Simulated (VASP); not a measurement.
# Ho2Sb2N (Immm) in VASP: notebook, part 2 of 2

VASP 6.6.1. Earlier steps stand in the parts before.

### 3 Single point, PBE

This run uses another cell than the first one, of 23.25 Å³/atom.

The input, INCAR:

```
  PREC = Accurate
  ENCUT = 600
  EDIFF = 1E-6
  ISMEAR = 0
  SIGMA = 0.1
  LREAL = False
  LASPH = True
  NELM = 200
  ALGO = Normal
  ISIF = 2
  LWAVE = False
  LCHARG = False
  GGA = PE
  NBANDS = 24
  GGA_COMPAT = False
  LMAXMIX = 6
```

The input, KPOINTS:

```
regular mesh
0
Gamma
  10 10 10
```

The input, POSCAR:

```
Ho2Sb2N
1.0
   -1.6716877308      3.8940313097      4.4649350724
    1.6716877308     -3.8940313097      4.4649350724
    1.6716877308      3.8940313097     -4.4649350724
Ho Sb N
2 2 1
Direct
    0.7993888655      0.5000000000      0.2993888655
    0.2006111345      0.5000000000      0.7006111345
    0.3281599637      0.8281599637      0.5000000000
    0.6718400363      0.1718400363      0.5000000000
    0.0000000000      0.0000000000      0.0000000000
```

Potentials or basis: VASP PAW PBE potentials, release 64 (Ho_3, Sb, N), 4f in core.

Launch:

```console
$ cat potpaw_PBE.64/Ho_3/POTCAR potpaw_PBE.64/Sb/POTCAR potpaw_PBE.64/N/POTCAR > POTCAR
$ mpirun -np 1 vasp_std > vasp.out
```

OUTCAR:

```text
PREC = Accurate
   ENCUT = 600
   EDIFF = 1E-6
   ISMEAR = 0
   LREAL = False
   LASPH = True
   NELM = 200
   ISIF = 2
   GGA = PE

 ion  position               nearest neighbor table
   1  0.799  0.500  0.299-   5 2.29   5 2.29   2 3.12   3 3.25   4 3.25   4 3.25   3 3.25   4 3.32
                             3 3.32
   2  0.201  0.500  0.701-   5 2.29   5 2.29   1 3.12   4 3.25   3 3.25   3 3.25   4 3.25   3 3.32
                             4 3.32
   3  0.328  0.828  0.500-   4 3.07   2 3.25   1 3.25   1 3.25   2 3.25   2 3.32   1 3.32
   4  0.672  0.172  0.500-   3 3.07   2 3.25   1 3.25   1 3.25   2 3.25   2 3.32   1 3.32
   5  0.000  0.000  0.000-   2 2.29   1 2.29   2 2.29   1 2.29

  LATTYP: Found a body centered orthorhombic cell.
 ALAT       =     3.3433754616
 B/A-ratio  =     2.3294011423
 C/A-ratio  =     2.6709145435

  Lattice vectors:

 A1 = (  -1.6716877308,   3.8940313097,   4.4649350724)
 A2 = (   1.6716877308,  -3.8940313097,   4.4649350724)
 A3 = (   1.6716877308,   3.8940313097,  -4.4649350724)

Analysis of symmetry for initial positions (statically):
=====================================================================
 Subroutine PRICEL returns:
 Original cell was already a primitive cell.

 Routine SETGRP: Setting up the symmetry group for a
 body centered orthorhombic supercell.

 Subroutine GETGRP returns: Found  8 space group operations
 (whereof  8 operations were pure point group operations)
 out of a pool of  8 trial point group operations.

The static configuration has the point symmetry D_2h.

Analysis of symmetry for dynamics (positions and initial velocities):
=====================================================================
 Subroutine PRICEL returns:
 Original cell was already a primitive cell.

 Routine SETGRP: Setting up the symmetry group for a
 body centered orthorhombic supercell.

 Subroutine GETGRP returns: Found  8 space group operations
 (whereof  8 operations were pure point group operations)
 out of a pool of  8 trial point group operations.

The dynamic configuration has the point symmetry D_2h.

 Subroutine INISYM returns: Found  8 space group operations
 (whereof  8 operations are pure point group operations),
 and found     1 'primitive' translations

----------------------------------------------------------------------------------------

                                     Primitive cell

  volume of cell :     116.2598

  direct lattice vectors                    reciprocal lattice vectors
    -1.671687731  3.894031310  4.464935072     0.000000000  0.128401638  0.111983711
     1.671687731 -3.894031310  4.464935072     0.299098923  0.000000000  0.111983711
     1.671687731  3.894031310 -4.464935072     0.299098923  0.128401638  0.000000000

  length of vectors
     6.155783046  6.155783046  6.155783046     0.170374095  0.319375198  0.325495233

  position of ions in fractional coordinates (direct lattice)
     0.799388865  0.500000000  0.299388865
     0.200611135  0.500000000  0.700611135
     0.328159964  0.828159964  0.500000000
     0.671840036  0.171840036  0.500000000
     0.000000000  0.000000000  0.000000000

  ion indices of the primitive-cell ions
   primitive index   ion index
                 1           1
[... 32 lines left out ...]
            Coordinates               Weight
  0.000000  0.000000  0.000000      1.000000
  0.100000  0.000000 -0.000000      4.000000
  0.200000  0.000000 -0.000000      4.000000
  0.300000 -0.000000  0.000000      4.000000
  0.400000  0.000000  0.000000      4.000000
  0.500000  0.000000 -0.000000      2.000000
[... 16 lines left out ...]
 -0.400000  0.200000  0.000000      8.000000
 -0.300000  0.200000  0.000000      8.000000
 [... further k-points ...]
   k-points           NKPTS =    171   k-points in BZ     NKDIM =    171   number of bands    NBANDS=     24
   number of dos      NEDOS =    301   number of ions     NIONS =      5
   total plane-waves  NPLWV = 125000
   dimension x,y,z NGX =    50 NGY =   50 NGZ =   50
   dimension x,y,z NGXF=   100 NGYF=  100 NGZF=  100
   ions per type =               2   2   1
   NGX,Y,Z   is equivalent  to a cutoff of  13.50, 13.50, 13.50 a.u.
   NGXF,Y,Z  is equivalent  to a cutoff of  27.01, 27.01, 27.01 a.u.
 SYSTEM =  unknown system
   PREC   = accura    normal or accurate (medium, high low for compatibility)
   ISTART =      0    job   : 0-new  1-cont  2-samecut
   ICHARG =      2    charge: 1-file 2-atom 10-const
   ISPIN  =      1    spin polarized calculation?
   LNONCOLLINEAR =      F non collinear calculations
   LSORBIT =      F    spin-orbit coupling
   LASPH  =      T    aspherical Exc in radial PAW
   ENCUT  =  600.0 eV  44.10 Ry    6.64 a.u.  12.29 12.29 12.29*2*pi/ulx,y,z
   NELM   =    200;   NELMIN=  2; NELMDL= -5     # of ELM steps
   EDIFF  = 0.1E-05   stopping-criterion for ELM
   LREAL  =      F    real-space projection
   EDIFFG = 0.1E-04   stopping-criterion for IOM
   NSW    =      0    number of steps for IOM
   IBRION =     -1    ionic relax: 0-MD 1-quasi-New 2-CG
   NFREE  =      0    steps in history (QN), initial steepest desc. (CG)
   ISIF   =      2    stress and relaxation
   ISYM   =      2    0-nonsym 1-usesym 2-fastsym
   POTIM  = 0.5000    time-step for ionic-motion
   TEBEG  =    0.0;   TEEND  =   0.0 temperature during run
   PSTRESS=    0.0 pullay stress
   NELECT =      33.0000    total number of electrons
   NUPDOWN=      -1.0000    fix difference up-down
   EMIN   =  10.00;   EMAX   =-10.00  energy-range for DOS
   EFERMI =   0.00;   METHOD = LEGACY
   ISMEAR =     0;   SIGMA  =   0.10  broadening in eV -4-tet -1-fermi 0-gaus
   EFERMI_NEDOS =   21; number of points for ismear=-14 and -15
   IALGO  =     38    algorithm
   IMIX   =      4    mixing-type and parameters
     AMIX     =   0.40;   BMIX     =  1.00
     AMIX_MAG =   1.60;   BMIX_MAG =  1.00
  volume/ion in A,a.u.               =      23.25       156.91
  Fermi-wavevector in a.u.,A,eV,Ry     =   1.075894  2.033145 15.749401  1.157548
  Thomas-Fermi vector in A             =   2.211763
   LORBIT       =      0    0 simple, 1 ext, 2 COOP (PROOUT), +10 PAW based schemes
   GGA     = PE    functional components
   LHFCALC =     F    Hartree Fock is set to
   AEXX    =    0.0000 exact exchange contribution
   IVDW    =     0    specifies the selected vdW correction
   LEPSILON=     F    determine dielectric tensor
   LRPA    =     F    only Hartree local field effects (RPA)
 non-spin polarized calculation
 Gauss-broadening in eV      SIGMA  =   0.10
  energy-cutoff  :      600.00
  volume of cell :      116.26
 maximum number of plane-waves:      3905
 NGX is ok and might be reduce to    50

 number of electron      33.0000000 magnetization

 Free energy of the ion-electron system (eV)
  ---------------------------------------------------
  ext. energy  EPLUGINS =         0.00000000
  ---------------------------------------------------
  free energy    TOTEN  =       -30.15419159 eV

  energy without entropy =      -30.14305212  energy(sigma->0) =      -30.14862186

 E-fermi :   5.8322     XC(G=0): -10.2654

 val. band max:        5.8320203562   @ k =   0.4000  -0.4000   0.2000
 cond. band min:       5.8340696836   @ k =  -0.4000  -0.3000   0.2000
 fundamental gap:      0.0020493274
 Fermi energy:         5.8322221020

 k-point     1 :       0.0000    0.0000    0.0000
  band No.  band energies     occupation
      1     -18.4572      2.00000
      2     -18.1846      2.00000
      3     -18.1396      2.00000
      4     -17.8100      2.00000
      5     -17.7522      2.00000
      6     -17.6630      2.00000
[... 637 lines left out ...]
     23       9.7369      0.00000
     24       9.9113      0.00000

 [... further k-points ...]

------------------------ aborting loop because EDIFF is reached ----------------------------------------

  FORCE on cell =-STRESS in cart. coord.  units (eV):
  Direction    XX          YY          ZZ          XY          YZ          ZX
  --------------------------------------------------------------------------------------
  -------------------------------------------------------------------------------------
  Total        0.4703889      0.5600345      0.1594296      0.0000000      0.0000000      0.0000000
  in kB        6.4824307      7.7178376      2.1971003      0.0000000      0.0000000      0.0000000
  external PRESSURE =       5.4657895 kB  Pullay stress =       0.0000000 kB

 VOLUME and BASIS-vectors are now :
 -----------------------------------------------------------------------------
  energy-cutoff  :      600.00
  volume of cell :      116.26
      direct lattice vectors                 reciprocal lattice vectors
    -1.671687731  3.894031310  4.464935072     0.000000000  0.128401638  0.111983711
     1.671687731 -3.894031310  4.464935072     0.299098923  0.000000000  0.111983711
     1.671687731  3.894031310 -4.464935072     0.299098923  0.128401638  0.000000000

 POSITION                                       TOTAL-FORCE (eV/Angst)
 -----------------------------------------------------------------------------------
     -0.00000      2.33166      4.46494         0.000000     -0.061173      0.000000
      1.67169      1.56237      0.00000         0.000000      0.061173     -0.000000
      1.67169      0.00000      2.93043         0.000000      0.000000     -0.026476
      0.00000      3.89403      1.53451        -0.000000      0.000000      0.026476
      0.00000      0.00000      0.00000         0.000000      0.000000     -0.000000
 -----------------------------------------------------------------------------------
    total drift:                                0.000000      0.000000     -0.000000

  FREE ENERGIE OF THE ION-ELECTRON SYSTEM (eV)
  ---------------------------------------------------
  free  energy   TOTEN  =       -30.1541915925 eV

  energy  without entropy=      -30.1430521191  energy(sigma->0) =      -30.14862186
```

Run time: 10 min. Hardware: 1 thread of Intel Xeon 6975P-C (Granite Rapids), shared host; peak memory 0.76 GiB.

Results:

| Quantity | Value |
| --- | --- |
| Free energy | -30.1542 eV |
| Pressure | 0.5 GPa |
| Largest force | 0.061 eV/Å |
| Band gap on the k mesh | zero (an odd number of electrons rules out a gap without spin polarisation) |

Forces on the atoms (eV/Å):
```
Ho   0.000 -0.061  0.000
Ho   0.000  0.061  0.000
Sb   0.000  0.000 -0.026
Sb   0.000  0.000  0.026
N    0.000  0.000  0.000
```

Levels at points of the mesh, in eV from the Fermi level:
```csv
k point,band 14,band 15,band 16,band 17,band 18,band 19,band 20,band 21
"(0.00, 0.00, 0.00)",-2.75,-1.59,-0.16,1.71,2.21,2.53,2.60,3.29
"(0.50, 0.00, 0.00)",-2.69,-0.62,-0.54,0.73,1.75,2.26,2.39,3.08
"(0.00, 0.50, 0.00)",-2.51,-2.08,-1.89,-1.80,0.79,2.31,2.72,2.94
"(0.50, 0.50, 0.00)",-2.18,-1.88,-1.78,-0.47,-0.17,1.99,2.03,2.51
"(0.50, 0.50, 0.50)",-2.78,-1.19,0.02,1.41,1.96,2.08,2.74,3.41
```

Caveat: spin-orbit coupling is left out, which moves the levels of the heavy elements; the 4f electrons are frozen in the core, so they carry no moment and show no levels; an odd number of electrons without spin polarisation forces a metal; a magnetic or distorted state may lie lower; the run has no spin polarisation.
